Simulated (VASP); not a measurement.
Write the native input for VASP 6.6.1 that does the following.

```
Task                   : single point
Functional             : PBE
Potentials or basis    : VASP PAW PBE potentials, release 64 (Ge_d, P)
Cutoff                 : 520 eV
k mesh                 : 6 × 6 × 6
Occupations            : gaussian, width 0.1 eV
Spin                   : no spin polarisation
Dipole correction      : no
Further INCAR settings : ALGO = Normal; EDIFF = 1e-07; NBANDS = 44
```

The structure of Ge3P5 lies in POSCAR:

```
Ge3P5
1.0
    3.6074442279      2.0827588961      3.1642558414
   -3.6074442279      2.0827588961      3.1642558414
    0.0000000000     -4.1655177921      3.1642558414
Ge P
3 5
Direct
    0.7714873762      0.2623139407      0.2623139407
    0.2623139407      0.7714873762      0.2623139407
    0.2623139407      0.2623139407      0.7714873762
    0.7389729639      0.7389729639      0.2092689150
    0.2371722727      0.2371722727      0.2371722727
    0.7794976269      0.7794976269      0.7794976269
    0.7389729639      0.2092689150      0.7389729639
    0.2092689150      0.7389729639      0.7389729639
```

One way to write it, as run:

INCAR

```
SYSTEM = Ge3P5
  PREC = Accurate
  ENCUT = 520
  EDIFF = 1E-7
  ISMEAR = 0
  SIGMA = 0.1
  LREAL = .False.
  LASPH = .True.
  NELM = 100
  ALGO = Normal
  ISIF = 2
  LWAVE = .False.
  LCHARG = .True.
  GGA = PE
  LELF = .True.
  LVHAR = .True.
  NBANDS = 44
```

KPOINTS

```
regular mesh
0
Gamma
  6 6 6
  0 0 0
```

Potentials or basis: VASP PAW PBE potentials, release 64 (Ge_d, P).

Command:

```console
$ cat potpaw_PBE.64/Ge_d/POTCAR potpaw_PBE.64/P/POTCAR > POTCAR
$ mpirun -np 1 vasp_std > vasp.out
```

Results of the run:

* Pressure: -0.1 GPa
* Largest force: 0.044 eV/Å
* Band gap on the k mesh: zero (an odd number of electrons rules out a gap without spin polarisation)

Caveat: an odd number of electrons without spin polarisation forces a metal; a magnetic or distorted state may lie lower.

Run time: 110 s on 1 thread of Intel(R) Xeon(R) 6975P-C (Granite Rapids) (shared host), peak memory 0.32 GiB.
